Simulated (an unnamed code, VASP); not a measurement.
## One calculation of B3C2Br, two programs

```
B C Br
1.0
     4.11284    0.00000    0.00000
    -2.05642    3.56182    0.00000
     0.00000    0.00000    6.60315
B C Br
3 2 1
Cartesian
  2.0564 1.1873 2.3613
  0.0000 2.3745 4.2419
  0.0000 0.0000 3.3016
  2.0564 1.1873 4.9103
  0.0000 2.3745 1.6929
  0.0000 0.0000 0.0000
```

Change from the starting cell: species swapped into the Li3LaBi2 type (P-3m1, No. 164).

Alike in both runs: task relaxation of cell and atoms; functional PBE; k mesh 6 × 6 × 4; occupations gaussian, width 0.1 eV; no spin polarisation.

|  | VASP | unnamed code |
| --- | --- | --- |
| version | VASP 6.6.1 | unnamed code |
| potentials or method | VASP PAW PBE potentials, release 64 (B, C, Br) | scalar-relativistic, plane waves, PAW |
| plane-wave cutoff (eV) | 600 | 420 |
| valence electrons in the cell | 24 | 24 |

|  | VASP | unnamed code | unnamed code less VASP |
| --- | --- | --- | --- |
| gap on the k mesh at the Fermi level, each at its own relaxed structure (eV) | none | none | - |
| relaxed volume (Å³/atom) | 10.60 | 11.82 | +1.223 |
| relaxed length of the cell vector where the two differ most in proportion (Å) | 9.812 | 10.942 | +1.1307 |

A gap of «none» marks a metal or a gap that the smearing closes. One of these differences is far larger than is usual between the two programs; its cause wasn't traced.

Noted on VASP's run: the volume moved by over 15 %.

Time and hardware:

- unnamed code: 60 s of wall time on 1 thread of an Arm Neoverse V2, started by `dft run input.yaml --threads 1 --pin off --max-ram 2560MiB --backend cpu --events-out ev --progress --plain --runs-dir out`.

Each time is that of a single run on a shared host, so it is rough. The unnamed code's time covers its whole relaxation, of 27 steps. The unnamed code was a development build. These times show the scale of the cost.
